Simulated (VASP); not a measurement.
Crystal: Si2Bi2S.

```
Si Bi S
1.0
     3.78539    0.00000    0.00000
    -1.89270    3.27825    0.00000
     0.00000    0.00000    9.50140
Si Bi S
2 2 1
Direct
  0.66667 0.33333 0.44411
  0.33333 0.66667 0.55589
  0.66667 0.33333 0.78817
  0.33333 0.66667 0.21183
  0.00000 0.00000 0.00000
```

The cell was generated, and may not be a known phase.

| Quantity | Value |
| --- | --- |
| Program | VASP 6.6.1 |
| Task | relaxation of cell and atoms |
| Functional | PBE |
| Potentials or basis | VASP PAW PBE potentials, release 64 (Si, Bi_d, S) |
| Cutoff | 600 eV |
| k mesh | 12 × 12 × 4 |
| Occupations | gaussian, width 0.1 eV |
| Spin | no spin polarisation |

At the start: pressure -0.0 GPa; volume 23.58 Å³/atom.

Question: Where does the relaxation end?

Answer: Over 7 steps the energy falls by 2.1 meV/atom and the volume is 23.64 Å³/atom (+0.3 %); space group P-3m1 (No. 164, to 0.1 Å) before and after.

Step by step:
```csv
step,energy change (eV),largest force (eV/Å),pressure (GPa),volume (Å³)
1,0.0000,0.1769,-0.03,117.91
2,-0.0055,0.1172,0.01,117.83
3,-0.0083,0.1229,0.07,117.72
4,-0.0102,0.0559,0.08,117.90
5,-0.0107,0.0111,0.08,118.05
6,-0.0107,0.0087,-0.11,118.38
7,-0.0107,0.0065,-0.01,118.21
```

Final structure:
```
Si Bi S
1.0
     3.76810    0.00000    0.00000
    -1.88405    3.26327    0.00000
     0.00000    0.00000    9.61353
Si Bi S
2 2 1
Direct
  0.66667 0.33333 0.44641
  0.33333 0.66667 0.55359
  0.66667 0.33333 0.79123
  0.33333 0.66667 0.20877
  0.00000 0.00000 0.00000
```

Cost: the PBE cell relaxation behind this (5 atoms in its input) needed 34 min on one MPI rank of Intel Xeon 8259CL. Launch command: `mpirun -np 1 vasp_std > vasp.out`. The host was shared, so the time is rough.
